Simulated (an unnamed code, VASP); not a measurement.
# One calculation of Os, two programs

Contents of POSCAR:

```
Os
1.0
   -1.5179840853      1.5179840853      1.5179840853
    1.5179840853     -1.5179840853      1.5179840853
    1.5179840853      1.5179840853     -1.5179840853
Os
1
Direct
    0.0000000000      0.0000000000      0.0000000000
```

Contents of INCAR.step1:

```
SYSTEM = Os
ALGO = Normal
EDIFF = 1E-4
ENCUT = 600
GGA = PE
ISMEAR = -1
LASPH = .True.
LCHARG = .False.
LREAL = .False.
LWAVE = .True.
NELM = 80
PREC = Accurate
SIGMA = 0.1
```

Contents of INCAR.step2:

```
SYSTEM = Os
ALGO = Normal
EDIFF = 1E-7
EDIFFG = -0.01
ENCUT = 600
IBRION = 2
ISIF = 3
ISMEAR = -1
ISTART = 1
LASPH = .True.
LCHARG = .False.
LMIXTAU = .True.
LREAL = .False.
LWAVE = .False.
METAGGA = R2SCAN
NELM = 80
NSW = 80
PREC = Accurate
SIGMA = 0.1
```

Contents of KPOINTS:

```
k-points
0
Gamma
  14 14 14
  0 0 0
```

Input for the unnamed code:

```yaml
crystal:
  lattice:
    - [-1.5179840853, 1.5179840853, 1.5179840853]
    - [1.5179840853, -1.5179840853, 1.5179840853]
    - [1.5179840853, 1.5179840853, -1.5179840853]
  atoms:
    - { symbol: Os, position: [0.0, 0.0, 0.0] }
hamiltonian:
  xc: r2scan
  pseudopotentials:
    kind: paw
    paw:
      Os: "pseudopotentials/Os.paw"
basis:
  ecutwfc: 500
  fft_grid_basis: typed
kpoints:
  mp_grid: { grid: [14, 14, 14], shift: [0, 0, 0] }
magnetization:
  spin_polarized: false
scf:
  occupations: { method: fermi_dirac, width: 0.1 }
relax:
  max_steps: 60
  f_tol: 0.01
  cell: {}
```

Alike in both runs: task relaxation of cell and atoms; functional r2SCAN; k mesh 14 × 14 × 14; occupations fermi-dirac, width 0.1 eV; no spin polarisation.

|  | VASP | unnamed code |
| --- | --- | --- |
| version | VASP 6.6.1 | unnamed code |
| potentials or method | VASP PAW PBE potentials, release 64 (Os) | plane waves (500 eV) with PAW, scalar-relativistic |
| plane-wave cutoff (eV) | 600 | 500 |
| valence electrons in the cell | 8 | 16 |

VASP gave:

* relaxed volume (Å³/atom): 14.54
* relaxed length of the cell vector where the two differ most in proportion (Å): 2.663

Task: Estimate the unnamed code's values.

Result: Relaxed volume (Å³/atom): 14.49; relaxed length of the cell vector where the two differ most in proportion (Å): 2.660.

VASP's potentials were made for PBE, not for r2SCAN. VASP's potentials hold 8 valence electrons a cell and the unnamed code's 16, so a difference there can come from the potentials and not from the codes.

Spin-orbit coupling is off throughout.

Cost of the runs:

|  | unnamed code | VASP |
| --- | --- | --- |
| wall time | 17 s | not given |
| run on | 1 thread | 1 core |
| processor | Intel Xeon Platinum 8259CL (Skylake/Cascade Lake) | virtual AMD Turin |
| launch command | `dft run input.yaml --threads 1 --pin off --max-ram 3584MiB --backend cpu --events-out ev --progress --plain --runs-dir out` | `mpirun -np 1 vasp_std > vasp.out` |

Each time is that of a single run on a host shared with other jobs, which can slow it. The unnamed code's time covers its whole relaxation, of 5 steps. The unnamed code was a development build. These times show the scale of the cost.
